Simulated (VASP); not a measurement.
# Zn (Immm) in VASP: a series of runs, part 2 of 2

VASP 6.6.1.

## Step 4: Single point, PBE (engineering shear strain xy -0.0467, normal strain along z +0.0000)

INCAR

```
SYSTEM = Zn
ALGO = Fast
EDIFF = 1E-6
ENCUT = 520
GGA = PE
ISIF = 2
ISMEAR = 0
LASPH = .True.
LCHARG = .False.
LREAL = .False.
LWAVE = .False.
NBANDS = 12
NELM = 60
PREC = Accurate
SIGMA = 0.15
```

KPOINTS

```
k-points
0
Gamma
  20 20 20
  0 0 0
```

POSCAR

```
Zn
1.0
   -0.0458673236      1.9643393415      1.9643393415
    1.9643393415     -0.0458673236      1.9643393415
    1.9184720179      1.9184720179      0.0000000000
Zn
1
Direct
    0.0000000000      0.0000000000      0.0000000000
```

Potentials or basis: VASP PAW PBE potentials, release 64 (Zn).

Launch:

```console
> cat potpaw_PBE.64/Zn/POTCAR > POTCAR
> mpirun -np 1 vasp_std > vasp.out
```

OUTCAR:

```text
SYSTEM = Zn
   EDIFF = 1E-6
   ENCUT = 520
   GGA = PE
   ISIF = 2
   ISMEAR = 0
   LASPH = .True.
   LREAL = .False.
   NELM = 60
   PREC = Accurate

 ion  position               nearest neighbor table
   1  0.000  0.000  0.000-

  LATTYP: Found a body centered orthorhombic cell.
 ALAT       =     2.7131291467
 B/A-ratio  =     1.0478165156
 C/A-ratio  =     1.4480249448

  Lattice vectors:

 A1 = (   0.0458673236,  -1.9643393415,  -1.9643393415)
 A2 = (  -0.0458673236,   1.9643393415,  -1.9643393415)
 A3 = (   1.9643393415,  -0.0458673236,   1.9643393415)

Analysis of symmetry for initial positions (statically):
=====================================================================
 Subroutine PRICEL returns:
 Original cell was already a primitive cell.

 Routine SETGRP: Setting up the symmetry group for a
 body centered orthorhombic supercell.

 Subroutine GETGRP returns: Found  8 space group operations
 (whereof  8 operations were pure point group operations)
 out of a pool of  8 trial point group operations.

The static configuration has the point symmetry D_2h.

Analysis of symmetry for dynamics (positions and initial velocities):
=====================================================================
 Subroutine PRICEL returns:
 Original cell was already a primitive cell.

 Routine SETGRP: Setting up the symmetry group for a
 body centered orthorhombic supercell.

 Subroutine GETGRP returns: Found  8 space group operations
 (whereof  8 operations were pure point group operations)
 out of a pool of  8 trial point group operations.

The dynamic configuration has the point symmetry D_2h.

 Subroutine INISYM returns: Found  8 space group operations
 (whereof  8 operations are pure point group operations),
 and found     1 'primitive' translations

----------------------------------------------------------------------------------------

                                     Primitive cell

  volume of cell :      15.1510

  direct lattice vectors                    reciprocal lattice vectors
    -0.045867324  1.964339341  1.964339341    -0.248730645  0.248730645  0.254538505
     1.964339341 -0.045867324  1.964339341     0.248730645 -0.248730645  0.254538505
     1.918472018  1.918472018  0.000000000     0.260624078  0.260624078 -0.254538505

  length of vectors
     2.778373968  2.778373968  2.713129147     0.434193181  0.434193181  0.447928198

  position of ions in fractional coordinates (direct lattice)
     0.000000000  0.000000000  0.000000000

  ion indices of the primitive-cell ions
   primitive index   ion index
                 1           1

----------------------------------------------------------------------------------------

 KPOINTS: k-points

Automatic generation of k-mesh.
 Grid dimensions read from file:
 generate k-points for:   20   20   20

 Generating k-lattice:

  Cartesian coordinates                     Fractional coordinates (reciprocal lattice)
    -0.012436532  0.012436532  0.012726925     0.050000000  0.000000000  0.000000000
     0.012436532 -0.012436532  0.012726925     0.000000000  0.050000000  0.000000000
     0.013031204  0.013031204 -0.012726925     0.000000000  0.000000000  0.050000000

  Length of vectors
     0.021709659  0.021709659  0.022396410

  Shift w.r.t. Gamma in fractional coordinates (k-lattice)
     0.000000000  0.000000000  0.000000000

 Subroutine IBZKPT returns following result:
 ===========================================

 Found   1166 irreducible k-points:

 Following reciprocal coordinates:
            Coordinates               Weight
  0.000000  0.000000  0.000000      1.000000
  0.050000  0.000000  0.000000      4.000000
  0.100000  0.000000  0.000000      4.000000
  0.150000  0.000000  0.000000      4.000000
  0.200000  0.000000  0.000000      4.000000
  0.250000 -0.000000  0.000000      4.000000
[... 16 lines left out ...]
 -0.400000  0.050000  0.000000      4.000000
 -0.350000  0.050000  0.000000      4.000000
 [... further k-points ...]
   k-points           NKPTS =   1166   k-points in BZ     NKDIM =   1166   number of bands    NBANDS=     12
   number of dos      NEDOS =    301   number of ions     NIONS =      1
   total plane-waves  NPLWV =  11520
   dimension x,y,z NGX =    24 NGY =   24 NGZ =   20
   dimension x,y,z NGXF=    48 NGYF=   48 NGZF=   40
   ions per type =               1
   NGX,Y,Z   is equivalent  to a cutoff of  14.36, 14.36, 12.25 a.u.
   NGXF,Y,Z  is equivalent  to a cutoff of  28.72, 28.72, 24.51 a.u.
 SYSTEM =  Zn
   PREC   = accura    normal or accurate (medium, high low for compatibility)
   ISTART =      0    job   : 0-new  1-cont  2-samecut
   ICHARG =      2    charge: 1-file 2-atom 10-const
   ISPIN  =      1    spin polarized calculation?
   LNONCOLLINEAR =      F non collinear calculations
   LSORBIT =      F    spin-orbit coupling
   LASPH  =      T    aspherical Exc in radial PAW
   ENCUT  =  520.0 eV  38.22 Ry    6.18 a.u.   5.17  5.17  5.04*2*pi/ulx,y,z
   NELM   =     60;   NELMIN=  2; NELMDL= -5     # of ELM steps
   EDIFF  = 0.1E-05   stopping-criterion for ELM
   LREAL  =      F    real-space projection
   EDIFFG = 0.1E-04   stopping-criterion for IOM
   NSW    =      0    number of steps for IOM
   IBRION =     -1    ionic relax: 0-MD 1-quasi-New 2-CG
   NFREE  =      0    steps in history (QN), initial steepest desc. (CG)
   ISIF   =      2    stress and relaxation
   ISYM   =      2    0-nonsym 1-usesym 2-fastsym
   POTIM  = 0.5000    time-step for ionic-motion
   TEBEG  =    0.0;   TEEND  =   0.0 temperature during run
   PSTRESS=    0.0 pullay stress
   NELECT =      12.0000    total number of electrons
   NUPDOWN=      -1.0000    fix difference up-down
   EMIN   =  10.00;   EMAX   =-10.00  energy-range for DOS
   EFERMI =   0.00;   METHOD = LEGACY
   ISMEAR =     0;   SIGMA  =   0.15  broadening in eV -4-tet -1-fermi 0-gaus
   EFERMI_NEDOS =   21; number of points for ismear=-14 and -15
   IALGO  =     68    algorithm
   IMIX   =      4    mixing-type and parameters
     AMIX     =   0.40;   BMIX     =  1.00
     AMIX_MAG =   1.60;   BMIX_MAG =  1.00
  volume/ion in A,a.u.               =      15.15       102.24
  Fermi-wavevector in a.u.,A,eV,Ry     =   1.514680  2.862331 31.215259  2.294257
  Thomas-Fermi vector in A             =   2.624306
   LORBIT       =      0    0 simple, 1 ext, 2 COOP (PROOUT), +10 PAW based schemes
   GGA     = PE    functional components
   LHFCALC =     F    Hartree Fock is set to
   AEXX    =    0.0000 exact exchange contribution
   IVDW    =     0    specifies the selected vdW correction
   LEPSILON=     F    determine dielectric tensor
   LRPA    =     F    only Hartree local field effects (RPA)
 non-spin polarized calculation
 RMM-DIIS sequential band-by-band and
 Gauss-broadening in eV      SIGMA  =   0.15
  energy-cutoff  :      520.00
  volume of cell :       15.15
 maximum number of plane-waves:       419
 NGX is ok and might be reduce to    24

 number of electron      12.0000001 magnetization

 Free energy of the ion-electron system (eV)
  ---------------------------------------------------
  ext. energy  EPLUGINS =         0.00000000
  ---------------------------------------------------
  free energy    TOTEN  =        -1.08760043 eV

  energy without entropy =       -1.08428644  energy(sigma->0) =       -1.08594343

 E-fermi :   3.0835     XC(G=0): -11.5821

 val. band max:        3.0822617361   @ k =  -0.4000   0.3000   0.0500
 cond. band min:       3.0898749276   @ k =  -0.1500   0.1000   0.5000
 fundamental gap:      0.0076131915
 Fermi energy:         3.0834914472

 k-point     1 :       0.0000    0.0000    0.0000
  band No.  band energies     occupation
      1      -7.2729      2.00000
      2      -4.5936      2.00000
      3      -4.5488      2.00000
      4      -4.4718      2.00000
      5      -4.1493      2.00000
      6      -4.1480      2.00000
      7      20.4361      0.00000
      8      20.7545      0.00000
      9      22.3685      0.00000
     10      22.6550      0.00000
     11      23.3117      0.00000
     12      24.0107      0.00000
[... 331 lines left out ...]
 k-point    24 :      -0.3500    0.0500    0.0000
  band No.  band energies     occupation
      1      -5.2748      2.00000
      2      -4.5631      2.00000
      3      -4.4370      2.00000
      4      -4.0078      2.00000
      5      -3.9639      2.00000
      6      -2.6802      2.00000
      7       5.3563      0.00000
      8      16.7250      0.00000
      9      19.8184      0.00000
     10      21.3485      0.00000
     11      23.2147      0.00000
     12      24.1925      0.00000

 [... further k-points ...]

------------------------ aborting loop because EDIFF is reached ----------------------------------------

  FORCE on cell =-STRESS in cart. coord.  units (eV):
  Direction    XX          YY          ZZ          XY          YZ          ZX
  --------------------------------------------------------------------------------------
  -------------------------------------------------------------------------------------
  Total        0.0600815      0.0600815     -0.0054383      0.0043280      0.0000000      0.0000000
  in kB        6.3534366      6.3534366     -0.5750785      0.4576772      0.0000000      0.0000000
  external PRESSURE =       4.0439316 kB  Pullay stress =       0.0000000 kB

 VOLUME and BASIS-vectors are now :
 -----------------------------------------------------------------------------
  energy-cutoff  :      520.00
  volume of cell :       15.15
      direct lattice vectors                 reciprocal lattice vectors
    -0.045867324  1.964339341  1.964339341    -0.248730645  0.248730645  0.254538505
     1.964339341 -0.045867324  1.964339341     0.248730645 -0.248730645  0.254538505
     1.918472018  1.918472018  0.000000000     0.260624078  0.260624078 -0.254538505

 POSITION                                       TOTAL-FORCE (eV/Angst)
 -----------------------------------------------------------------------------------
      0.00000      0.00000      0.00000         0.000000      0.000000      0.000000
 -----------------------------------------------------------------------------------
    total drift:                                0.000000      0.000000     -0.000000

  FREE ENERGIE OF THE ION-ELECTRON SYSTEM (eV)
  ---------------------------------------------------
  free  energy   TOTEN  =        -1.0876004322 eV

  energy  without entropy=       -1.0842864360  energy(sigma->0) =       -1.08594343
```

stdout:

```text
POSCAR found type information on POSCAR Zn
 POSCAR found :  1 types and       1 ions
 scaLAPACK will be used
 LDA part: xc-table for (Slater+PW92), standard interpolation
 POSCAR, INCAR and KPOINTS ok, starting setup
 FFT: planning ... GRIDC
 FFT: planning ... GRID_SOFT
 FFT: planning ... GRID
 WAVECAR not read
 entering main loop
WARNING in EDDRMM: call to ZHEGV failed, returncode =   8  4     12
WARNING in EDDRMM: call to ZHEGV failed, returncode =   8  4      9
WARNING in EDDRMM: call to ZHEGV failed, returncode =   8  4     12
```

Run time: 53 s. Hardware: 1 thread of Intel Xeon 6975P-C (Granite Rapids), shared host; peak memory 0.3 GiB.

What came out:

```yaml
Free_energy: -1.0876 eV
Pressure: 0.4 GPa
Band_gap_on_the_k_mesh: zero (bands 6 and 7 overlap by 3.76 eV)
```

Levels at points of the mesh, in eV from the Fermi level:
```csv
k point,band 3,band 4,band 5,band 6,band 7,band 8,band 9,band 10
"(0.00, 0.00, 0.00)",-7.63,-7.56,-7.23,-7.23,17.35,17.67,19.29,19.57
"(0.50, 0.00, 0.00)",-7.56,-6.99,-6.94,-3.04,-1.68,15.36,15.98,17.88
"(0.50, 0.50, 0.00)",-6.96,-6.88,-6.88,-0.99,1.73,7.54,9.40,11.62
"(0.00, 0.00, 0.50)",-7.58,-6.97,-6.91,-2.74,-1.05,14.63,15.00,17.27
"(0.50, 0.00, 0.50)",-6.98,-6.88,-6.87,-0.98,1.76,8.46,8.46,12.10
```

Caveat: the cell differs from its parent crystal (engineering shear strain xy -0.0467, normal strain along z +0.0000).

## Step 5: The runs side by side

| cell | further INCAR settings | gap on the mesh (eV) | pressure (GPa) |
| --- | --- | --- | --- |
| a = 2.714, b = 2.714, c = 2.713 Å, angles 60.0, 60.0, 63.2°, 1 atom | ALGO = Fast; EDIFF = 1e-06; NBANDS = 12 | none | 4.4 |
| a = 2.746, b = 2.746, c = 2.713 Å, angles 60.4, 60.4, 62.3°, 1 atom | ALGO = Fast; EDIFF = 1e-07; NBANDS = 12 | none | 2.2 |
| a = 2.778, b = 2.778, c = 2.713 Å, angles 60.8, 60.8, 61.5°, 1 atom | ALGO = Fast; EDIFF = 1e-06; NBANDS = 12 | none | 0.4 |

Alike in all rows: task single point; level PBE; potentials or basis VASP PAW PBE potentials, release 64 (Zn); no spin polarisation; k mesh 20 × 20 × 20; cutoff (eV) 520; smearing gaussian 0.15 eV.

Caveats: the cell stands under pressure (at least some runs).

Absolute energies hang on the potentials; compare differences alone.
